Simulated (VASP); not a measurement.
A run of VASP 6.6.1 is set up as follows.

File POSCAR:

```
Y4GaCu
1.0
    6.3956360000      0.2104280000      0.5204870000
   -0.2370610000      6.7850360000      0.2019130000
   -0.5132430000      0.9878920000      7.4388280000
Cu Ga Y
2 2 8
Direct
    0.4569740000      0.9743160000      0.4818070000
    0.6824840000      0.6667780000      0.5325570000
    0.9512650000      0.2854460000      0.6741890000
    0.3491750000      0.0994650000      0.7604730000
    0.2011260000      0.3963520000      0.3114200000
    0.2676410000      0.5781270000      0.6786390000
    0.4377060000      0.8108590000      0.1494460000
    0.8608450000      0.7472480000      0.8635430000
    0.7017250000      0.3247300000      0.3613190000
    0.0457960000      0.1133450000      0.0345470000
    0.0133440000      0.9535600000      0.4625750000
    0.6036050000      0.3339340000      0.9444780000
```

INCAR.step1

```
SYSTEM = Y4GaCu
PREC = Accurate
ENCUT = 520
ISMEAR = -1
SIGMA = 0.1
LREAL = .FALSE.
LASPH = .TRUE.
NELM = 80
NBANDS = 80
GGA = PE
ALGO = Normal
EDIFF = 1E-4
LWAVE = .TRUE.
LCHARG = .FALSE.
```

File INCAR.step2:

```
SYSTEM = Y4GaCu
PREC = Accurate
ENCUT = 520
EDIFF = 1E-6
ISMEAR = -1
SIGMA = 0.1
LREAL = .FALSE.
LASPH = .TRUE.
NELM = 80
ALGO = Normal
ISIF = 2
LWAVE = .FALSE.
LCHARG = .FALSE.
METAGGA = R2SCAN
LMIXTAU = .TRUE.
NBANDS = 80
ISTART = 1
```

File KPOINTS:

```
Automatic mesh
0
Gamma
  3 3 3
  0 0.5 0
```

Potentials or basis: VASP PAW PBE potentials, release 64 (Cu, Ga_d, Y_sv).

Command:

```bash
$ cat potpaw_PBE.64/Cu/POTCAR potpaw_PBE.64/Ga_d/POTCAR potpaw_PBE.64/Y_sv/POTCAR > POTCAR
$ cp INCAR.step1 INCAR
$ mpirun -np 1 vasp_std > vasp.out
$ cp INCAR.step2 INCAR
$ mpirun -np 1 vasp_std > vasp.out
```

Q: Estimate the largest force.

A: 1.397 eV/Å.

Q: Estimate the pressure.

A: 1.0 GPa.

Q: What does it give for the band gap on the k mesh?

A: Zero (bands 68 and 69 overlap by 0.05 eV).

Stress tensor (GPa, compression positive):
```
 2.78  0.53 -0.19
 0.53 -0.48  0.83
-0.19  0.83  0.80
```

Caveat: the PAW data sets were made with another functional, which shifts forces and pressure a little.

Run time: the r2SCAN single point behind this (12 atoms in its input) needed 47 min (wall time) on one MPI rank of virtual AMD Turin. The host was shared, so the time is rough.
